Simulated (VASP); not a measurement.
**Li8Nb8CuO24 (a cell with a defect): single point with PBE**

System: Li8Nb8CuO24 (a cell with a defect).

```xyz
41
Lattice="2.5950 1.4982 4.6722 -5.1899 2.9964 9.3444 0.0000 -5.9928 9.3444" Properties=species:S:1:pos:R:3 pbc="T T T"
Li   -0.7467    0.2862    9.6309
Li    0.0642    0.0146    3.1262
Li    0.0158   -3.0062   14.7816
Li   -0.0015   -2.9894    7.9655
Li   -2.5775    1.5142   14.8079
Li   -2.5646    1.4824    7.7224
Li   -2.5773   -1.5255   19.5004
Li   -2.6127   -1.4610   12.4376
Nb   -0.1097   -0.0375   14.1129
Nb    0.1896    0.0672    7.1000
Nb   -0.0036   -2.9191   18.7947
Nb   -0.0583   -3.1046   11.7673
Nb   -2.5658    1.4625   18.7932
Nb   -2.6394    1.5072   11.7752
Nb   -2.5707   -1.4769   23.3949
Nb   -2.5962   -1.5070   16.4510
O    -0.9737   -1.2233    8.5137
O    -0.5897    1.5624    8.3902
O     1.6390   -0.1405    8.4192
O     0.7027   -1.4969    6.1290
O     1.0570    1.3917    6.1005
O    -1.6252    0.3354    6.1838
O    -0.8984   -4.2642   13.1578
O    -0.6631   -1.5416   13.1267
O     1.6127   -3.1541   13.1556
O     0.6948   -4.5513   10.7973
O     1.0775   -1.7941   10.8494
O    -1.6385   -2.8189   10.7867
O    -3.5354    0.2489   13.1561
O    -3.2216    2.9869   13.1298
O    -1.0123    1.3420   13.1476
O    -2.0237   -0.0706   10.8534
O    -1.5681    2.7839   10.7810
O    -4.2502    1.7270   10.8070
O    -3.5046   -2.7763   17.8008
O    -3.2432    0.0005   17.7970
O    -1.0043   -1.6138   17.8285
O    -1.9231   -2.9981   15.4710
O    -1.5768   -0.1716   15.4817
O    -4.2013   -1.2919   15.4314
Cu    0.7572   -0.0037   11.1882
```

```yaml
Program: VASP 6.6.1
Task: single point
Functional: PBE
Potentials_or_basis: VASP PAW PBE potentials, release 64 (Li_sv, Nb_sv, O, Cu)
Cutoff: 650 eV
k_mesh: 1 × 1 × 1, shifted
Occupations: fermi-dirac, width 0.01 eV
Spin: collinear spin
Fixed_moment: 1 μB
```

```
Pressure                                              : 2.9 GPa
Largest force                                         : 0.346 eV/Å
Net moment                                            : 1.00 μB per cell
Site moments                                          : Li +0.00; Nb +0.09, +0.07, +0.15, +0.08, +0.14, +0.11, +0.06 (each value once); O -0.00, +0.00, -0.01, +0.01 (each value once); Cu +0.00 μB
Valence electrons inside the program's atomic spheres : Li 2.15, 2.06 (each value once); Nb 10.44, 10.45, 10.40, 10.39, 10.41 (each value once); O 5.05, 5.09, 5.06, 5.08, 5.07 (each value once); Cu 10.08
```

Forces in eV/Å, atoms in the order of the input:
```
Li   0.000 -0.014 -0.056
Li   0.000 -0.001  0.026
Li  -0.015 -0.005 -0.003
Li   0.024 -0.011  0.012
Li   0.009  0.002 -0.013
Li   0.009  0.010 -0.021
Li   0.013  0.028 -0.012
Li  -0.008  0.010  0.011
Nb   0.006 -0.004  0.027
Nb  -0.001  0.044 -0.053
Nb  -0.031  0.014  0.020
Nb  -0.032 -0.013  0.020
Nb  -0.042  0.054 -0.004
Nb   0.013 -0.011  0.004
Nb   0.025  0.010  0.020
Nb  -0.028  0.003 -0.002
O   -0.006 -0.037  0.002
O    0.022  0.028 -0.055
O   -0.019 -0.006  0.017
O   -0.009  0.017 -0.024
O    0.009 -0.007 -0.015
O    0.045  0.052 -0.045
O    0.004  0.009  0.003
O    0.021  0.005 -0.003
O    0.006 -0.018 -0.004
O   -0.005 -0.015 -0.017
O   -0.004 -0.125 -0.026
O    0.014 -0.011 -0.007
O   -0.004  0.016 -0.013
O    0.026  0.000 -0.022
O    0.013 -0.010 -0.009
O    0.001  0.007  0.006
O    0.024 -0.014 -0.025
O    0.016  0.000 -0.012
O    0.003  0.009 -0.009
O    0.039  0.016 -0.004
O    0.007 -0.017 -0.002
O   -0.024  0.006 -0.018
O    0.023 -0.009 -0.003
O    0.015  0.043  0.007
Cu  -0.163 -0.052  0.300
```

Stress tensor (GPa, compression positive):
```
 2.70  0.81 -0.34
 0.81  3.19 -0.23
-0.34 -0.23  2.89
```

It took 10 min on 1 thread of Intel(R) Xeon(R) Platinum 8488C (Sapphire Rapids), with other jobs on the host, peak memory 1.3 GiB.

Caveat: the total moment is fixed, so each spin has its own Fermi level and the state may be an excited one.
